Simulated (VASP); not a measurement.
## AlCo (rocksalt type): single point with PBE

Crystal: AlCo (rocksalt type).

```
Co Al
1.0
     0.00000    2.29448    2.29448
     2.29448    0.00000    2.29448
     2.29448    2.29448    0.00000
Co Al
1 1
Direct
  0.00000 0.00000 0.00000
  0.50000 0.50000 0.50000
```

```json
{"Program": "VASP 6.6.1", "Task": "single point", "Functional": "PBE", "Potentials or basis": "VASP PAW PBE potentials, release 64 (Co, Al)", "Cutoff": "520 eV", "k mesh": "15 × 15 × 15", "Occupations": "fermi-dirac, width 0.05 eV", "Spin": "no spin polarisation"}
```

```yaml
Pressure: 20.0 GPa
Band_gap_on_the_k_mesh: zero (bands 6 and 7 overlap by 0.09 eV)
```

Levels at points of the mesh, in eV from the Fermi level:
```
           k point  band 2  band 3  band 4  band 5  band 6  band 7  band 8  band 9  band 10  band 11
(0.00, 0.00, 0.00)   -1.78   -1.78   -1.78   -1.57   -1.57    8.19    8.19    8.19    11.88    11.88
```

Wall time 46 s on 1 thread of Intel Xeon 8259CL, on a shared host, peak memory 0.17 GiB.

Caveat: the cell stands under pressure; the run has no spin polarisation. Spin polarisation is off, so any magnetic state and its effect on volume and gap are missing.
